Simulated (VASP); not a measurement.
# In3PN2 (P-4m2) in VASP: a series of runs

In3PN2 is run at these levels: PBE; tasks: single point.

All numbers are computed with VASP 6.6.1; they aren't measurements. Logs are shortened: lines on timing, memory, paths and dates and some standing lists are left out, and cuts for length are marked.

## Step 1: The cell of the first run

It takes space group P-4m2 (No. 115, tetragonal). The conventional cell has a = 3.476 Å, b = 3.476 Å, c = 9.797 Å, α = 90.00°, β = 90.00°, γ = 90.00°. In (site symmetry 2mm) has 5 N at 2.25 to 2.46 Å within 3.0 Å. Within 3.2 Å of In (site symmetry -4m2) lie 4 P at 2.46 Å. P (site symmetry -4m2) has 4 In at 2.46 Å within 3.2 Å. N (site symmetry 2mm) has 5 In at 2.25 to 2.46 Å within 3.0 Å.

The cell was generated, and may not be a known phase.

## Step 2: Single point, PBE

The input, INCAR:

```
SYSTEM = In3PN2
ALGO = Normal ; EDIFF = 1E-6
ENCUT = 600 ; GGA = PE
GGA_COMPAT = .FALSE. ; ISIF = 2
ISMEAR = 0 ; LASPH = .TRUE.
LCHARG = .FALSE. ; LREAL = .FALSE.
LWAVE = .FALSE. ; NBANDS = 36
NELM = 120 ; PREC = Accurate
SIGMA = 0.15
```

The input, KPOINTS:

```
k-points
0
G
  3 3 2
  0 0 0
```

The input, POSCAR:

```
In3PN2
1.0
    3.4761472771      0.0000000000      0.0000000000
    0.0000000000      3.4761472771      0.0000000000
    0.0000000000      0.0000000000      9.7972094842
In P N
3 1 2
Direct
    0.0000000000      0.5000000000      0.3858695443
    0.5000000000      0.0000000000      0.6141304557
    0.5000000000      0.5000000000      0.0000000000
    0.0000000000      0.0000000000      0.0000000000
    0.0000000000      0.5000000000      0.6152509418
    0.5000000000      0.0000000000      0.3847490582
```

Potentials or basis: VASP PAW PBE potentials, release 64 (In_d, P, N).

Command:

```bash
> cat potpaw_PBE.64/In_d/POTCAR potpaw_PBE.64/P/POTCAR potpaw_PBE.64/N/POTCAR > POTCAR
> mpirun -np 1 vasp_std > vasp.out
```

OUTCAR:

```text
SYSTEM = In3PN2
   EDIFF = 1E-6
   ENCUT = 600
   GGA = PE
   ISIF = 2
   ISMEAR = 0
   LASPH = .TRUE.
   LREAL = .FALSE.
   NELM = 120
   PREC = Accurate

 ion  position               nearest neighbor table
   1  0.000  0.500  0.386-   5 2.25   6 2.46   6 2.46   6 2.46   6 2.46   2 3.32   2 3.32   2 3.32
                             2 3.32
   2  0.500  0.000  0.614-   6 2.25   5 2.46   5 2.46   5 2.46   5 2.46   1 3.32   1 3.32   1 3.32
                             1 3.32
   3  0.500  0.500  0.000-   4 2.46   4 2.46   4 2.46   4 2.46
   4  0.000  0.000  0.000-   3 2.46   3 2.46   3 2.46   3 2.46
   5  0.000  0.500  0.615-   1 2.25   2 2.46   2 2.46   2 2.46   2 2.46
   6  0.500  0.000  0.385-   2 2.25   1 2.46   1 2.46   1 2.46   1 2.46

  LATTYP: Found a simple tetragonal cell.
 ALAT       =     3.4761472771
 C/A-ratio  =     2.8184103558

  Lattice vectors:

 A1 = (   3.4761472771,   0.0000000000,   0.0000000000)
 A2 = (   0.0000000000,   3.4761472771,   0.0000000000)
 A3 = (   0.0000000000,   0.0000000000,   9.7972094842)

Analysis of symmetry for initial positions (statically):
=====================================================================
 Subroutine PRICEL returns:
 Original cell was already a primitive cell.

 Routine SETGRP: Setting up the symmetry group for a
 simple tetragonal supercell.

 Subroutine GETGRP returns: Found  8 space group operations
 (whereof  8 operations were pure point group operations)
 out of a pool of 16 trial point group operations.

The static configuration has the point symmetry D_2d.

Analysis of symmetry for dynamics (positions and initial velocities):
=====================================================================
 Subroutine PRICEL returns:
 Original cell was already a primitive cell.

 Routine SETGRP: Setting up the symmetry group for a
 simple tetragonal supercell.

 Subroutine GETGRP returns: Found  8 space group operations
 (whereof  8 operations were pure point group operations)
 out of a pool of 16 trial point group operations.

The dynamic configuration has the point symmetry D_2d.

 Subroutine INISYM returns: Found  8 space group operations
 (whereof  8 operations are pure point group operations),
 and found     1 'primitive' translations

----------------------------------------------------------------------------------------

                                     Primitive cell

  volume of cell :     118.3856

  direct lattice vectors                    reciprocal lattice vectors
     3.476147277  0.000000000  0.000000000     0.287674808  0.000000000  0.000000000
     0.000000000  3.476147277  0.000000000     0.000000000  0.287674808  0.000000000
     0.000000000  0.000000000  9.797209484     0.000000000  0.000000000  0.102069880

  length of vectors
     3.476147277  3.476147277  9.797209484     0.287674808  0.287674808  0.102069880

  position of ions in fractional coordinates (direct lattice)
     0.000000000  0.500000000  0.385869544
     0.500000000  0.000000000  0.614130456
     0.500000000  0.500000000  0.000000000
     0.000000000  0.000000000  0.000000000
     0.000000000  0.500000000  0.615250942
     0.500000000  0.000000000  0.384749058

  ion indices of the primitive-cell ions
   primitive index   ion index
                 1           1
                 2           2
                 3           3
                 4           4
                 5           5
                 6           6

----------------------------------------------------------------------------------------

 KPOINTS: k-points

Automatic generation of k-mesh.
 Grid dimensions read from file:
 generate k-points for:    3    3    2

 Generating k-lattice:

  Cartesian coordinates                     Fractional coordinates (reciprocal lattice)
     0.095891603  0.000000000  0.000000000     0.333333333  0.000000000  0.000000000
     0.000000000  0.095891603  0.000000000     0.000000000  0.333333333  0.000000000
     0.000000000  0.000000000  0.051034940     0.000000000  0.000000000  0.500000000

  Length of vectors
     0.095891603  0.095891603  0.051034940

  Shift w.r.t. Gamma in fractional coordinates (k-lattice)
     0.000000000  0.000000000  0.000000000

 Subroutine IBZKPT returns following result:
 ===========================================

 Found      6 irreducible k-points:

 Following reciprocal coordinates:
            Coordinates               Weight
  0.000000  0.000000  0.000000      1.000000
  0.333333  0.000000  0.000000      4.000000
  0.333333  0.333333  0.000000      4.000000
  0.000000  0.000000  0.500000      1.000000
  0.333333  0.000000  0.500000      4.000000
  0.333333  0.333333  0.500000      4.000000
   k-points           NKPTS =      6   k-points in BZ     NKDIM =      6   number of bands    NBANDS=     36
   number of dos      NEDOS =    301   number of ions     NIONS =      6
   total plane-waves  NPLWV =  62720
   dimension x,y,z NGX =    28 NGY =   28 NGZ =   80
   dimension x,y,z NGXF=    56 NGYF=   56 NGZF=  160
   ions per type =               3   1   2
   NGX,Y,Z   is equivalent  to a cutoff of  13.39, 13.39, 13.57 a.u.
   NGXF,Y,Z  is equivalent  to a cutoff of  26.78, 26.78, 27.15 a.u.
 SYSTEM =  In3PN2
   PREC   = accura    normal or accurate (medium, high low for compatibility)
   ISTART =      0    job   : 0-new  1-cont  2-samecut
   ICHARG =      2    charge: 1-file 2-atom 10-const
   ISPIN  =      1    spin polarized calculation?
   LNONCOLLINEAR =      F non collinear calculations
   LSORBIT =      F    spin-orbit coupling
   LASPH  =      T    aspherical Exc in radial PAW
   ENCUT  =  600.0 eV  44.10 Ry    6.64 a.u.   6.94  6.94 19.57*2*pi/ulx,y,z
   NELM   =    120;   NELMIN=  2; NELMDL= -5     # of ELM steps
   EDIFF  = 0.1E-05   stopping-criterion for ELM
   LREAL  =      F    real-space projection
   EDIFFG = 0.1E-04   stopping-criterion for IOM
   NSW    =      0    number of steps for IOM
   IBRION =     -1    ionic relax: 0-MD 1-quasi-New 2-CG
   NFREE  =      0    steps in history (QN), initial steepest desc. (CG)
   ISIF   =      2    stress and relaxation
   ISYM   =      2    0-nonsym 1-usesym 2-fastsym
   POTIM  = 0.5000    time-step for ionic-motion
   TEBEG  =    0.0;   TEEND  =   0.0 temperature during run
   PSTRESS=    0.0 pullay stress
   NELECT =      54.0000    total number of electrons
   NUPDOWN=      -1.0000    fix difference up-down
   EMIN   =  10.00;   EMAX   =-10.00  energy-range for DOS
   EFERMI =   0.00;   METHOD = LEGACY
   ISMEAR =     0;   SIGMA  =   0.15  broadening in eV -4-tet -1-fermi 0-gaus
   EFERMI_NEDOS =   21; number of points for ismear=-14 and -15
   IALGO  =     38    algorithm
   IMIX   =      4    mixing-type and parameters
     AMIX     =   0.40;   BMIX     =  1.00
     AMIX_MAG =   1.60;   BMIX_MAG =  1.00
  volume/ion in A,a.u.               =      19.73       133.15
  Fermi-wavevector in a.u.,A,eV,Ry     =   1.260201  2.381435 21.607504  1.588107
  Thomas-Fermi vector in A             =   2.393723
   LORBIT       =      0    0 simple, 1 ext, 2 COOP (PROOUT), +10 PAW based schemes
   GGA     = PE    functional components
   LHFCALC =     F    Hartree Fock is set to
   AEXX    =    0.0000 exact exchange contribution
   IVDW    =     0    specifies the selected vdW correction
   LEPSILON=     F    determine dielectric tensor
   LRPA    =     F    only Hartree local field effects (RPA)
 non-spin polarized calculation
 Gauss-broadening in eV      SIGMA  =   0.15
  energy-cutoff  :      600.00
  volume of cell :      118.39
 maximum number of plane-waves:      3976
 NGX is ok and might be reduce to    28

 number of electron      54.0000014 magnetization

 Free energy of the ion-electron system (eV)
  ---------------------------------------------------
  ext. energy  EPLUGINS =         0.00000000
  ---------------------------------------------------
  free energy    TOTEN  =       -24.89282128 eV

  energy without entropy =      -24.80064967  energy(sigma->0) =      -24.84673547

 E-fermi :   5.6261     XC(G=0):  -9.8931

 val. band max:        5.6085062562   @ k =   0.3333   0.0000   0.5000
 cond. band min:       5.6807818723   @ k =   0.3333   0.3333   0.0000
 fundamental gap:      0.0722756161
 Fermi energy:         5.6260522273

 k-point     1 :       0.0000    0.0000    0.0000
  band No.  band energies     occupation
      1      -9.8589      2.00000
      2      -9.5175      2.00000
      3      -9.4024      2.00000
      4      -9.2638      2.00000
      5      -9.2638      2.00000
      6      -9.2137      2.00000
[... 28 lines left out ...]
     35      13.6555      0.00000
     36      14.1795      0.00000

 k-point     2 :       0.3333    0.0000    0.0000
  band No.  band energies     occupation
      1      -9.6245      2.00000
      2      -9.5440      2.00000
      3      -9.3468      2.00000
      4      -9.3180      2.00000
      5      -9.2542      2.00000
      6      -8.8349      2.00000
[... 28 lines left out ...]
     35      12.1203      0.00000
     36      12.6278      0.00000

 k-point     3 :       0.3333    0.3333    0.0000
  band No.  band energies     occupation
      1      -9.8921      2.00000
      2      -9.4031      2.00000
      3      -9.3319      2.00000
      4      -9.3253      2.00000
      5      -9.2142      2.00000
      6      -9.0088      2.00000
[... 28 lines left out ...]
     35      12.6916      0.00000
     36      13.4166      0.00000

 k-point     4 :       0.0000    0.0000    0.5000
  band No.  band energies     occupation
      1      -9.8589      2.00000
      2      -9.5174      2.00000
      3      -9.4024      2.00000
      4      -9.2638      2.00000
      5      -9.2638      2.00000
      6      -9.2138      2.00000
[... 28 lines left out ...]
     35      13.7790      0.00000
     36      15.2660      0.00000

 k-point     5 :       0.3333    0.0000    0.5000
  band No.  band energies     occupation
      1      -9.6245      2.00000
      2      -9.5440      2.00000
      3      -9.3470      2.00000
      4      -9.3179      2.00000
      5      -9.2542      2.00000
      6      -8.8349      2.00000
[... 28 lines left out ...]
     35      11.8606      0.00000
     36      12.7652      0.00000

 k-point     6 :       0.3333    0.3333    0.5000
  band No.  band energies     occupation
      1      -9.8921      2.00000
      2      -9.4030      2.00000
      3      -9.3322      2.00000
      4      -9.3256      2.00000
      5      -9.2141      2.00000
      6      -9.0084      2.00000
[... 28 lines left out ...]
     35      13.1845      0.00000
     36      13.4683      0.00000

------------------------ aborting loop because EDIFF is reached ----------------------------------------

  FORCE on cell =-STRESS in cart. coord.  units (eV):
  Direction    XX          YY          ZZ          XY          YZ          ZX
  --------------------------------------------------------------------------------------
  -------------------------------------------------------------------------------------
  Total        0.0306269      0.0306269      0.4562935      0.0000000      0.0000000      0.0000000
  in kB        0.4144907      0.4144907      6.1752728      0.0000000      0.0000000      0.0000000
  external PRESSURE =       2.3347514 kB  Pullay stress =       0.0000000 kB

 VOLUME and BASIS-vectors are now :
 -----------------------------------------------------------------------------
  energy-cutoff  :      600.00
  volume of cell :      118.39
      direct lattice vectors                 reciprocal lattice vectors
     3.476147277  0.000000000  0.000000000     0.287674808  0.000000000  0.000000000
     0.000000000  3.476147277  0.000000000     0.000000000  0.287674808  0.000000000
     0.000000000  0.000000000  9.797209484     0.000000000  0.000000000  0.102069880

 POSITION                                       TOTAL-FORCE (eV/Angst)
 -----------------------------------------------------------------------------------
      0.00000      1.73807      3.78044         0.000000     -0.000000     -0.030863
      1.73807      0.00000      6.01676        -0.000000     -0.000000      0.030863
      1.73807      1.73807      0.00000        -0.000000      0.000000     -0.000000
      0.00000      0.00000      0.00000         0.000000     -0.000000     -0.000000
      0.00000      1.73807      6.02774        -0.000000     -0.000000      0.055018
      1.73807      0.00000      3.76947        -0.000000     -0.000000     -0.055018
 -----------------------------------------------------------------------------------
    total drift:                                0.000000      0.000000      0.000000

  FREE ENERGIE OF THE ION-ELECTRON SYSTEM (eV)
  ---------------------------------------------------
  free  energy   TOTEN  =       -24.8928212763 eV

  energy  without entropy=      -24.8006496671  energy(sigma->0) =      -24.84673547
```

It took 46 s on 1 thread of Intel Xeon 8481C, shared host; peak memory 0.24 GiB.

What came out:

```
Free energy            : -24.8928 eV
Pressure               : 0.2 GPa
Largest force          : 0.055 eV/Å
Band gap on the k mesh : zero (bands 27 and 28 overlap by 0.68 eV)
```

Forces on the atoms (eV/Å):
```
In   0.000  0.000 -0.031
In   0.000  0.000  0.031
In   0.000  0.000  0.000
P    0.000  0.000  0.000
N    0.000  0.000  0.055
N    0.000  0.000 -0.055
```

Stress tensor (GPa, compression positive):
```
0.04 0.00 0.00
0.00 0.04 0.00
0.00 0.00 0.62
```

Levels at points of the mesh, in eV from the Fermi level:
| k point | band 25 | band 26 | band 27 | band 28 | band 29 | band 30 |
| --- | --- | --- | --- | --- | --- | --- |
| (0.00, 0.00, 0.00) | -1.66 | -1.24 | -0.70 | -0.70 | 1.06 | 1.82 |
| (0.00, 0.00, 0.50) | -1.71 | -0.69 | -0.69 | -0.46 | 0.90 | 1.79 |

Caveat: the k points lie up to 0.60 Å⁻¹ apart, too coarse for converged energies and pressures of a metal; semilocal functionals underestimate gaps, and a narrow one can read as zero; spin-orbit coupling is left out, which moves the levels of the heavy elements.

(Part 1 of 2 ends here.)

The gap in the log of VASP goes by the Fermi energy; the results here count the filled bands.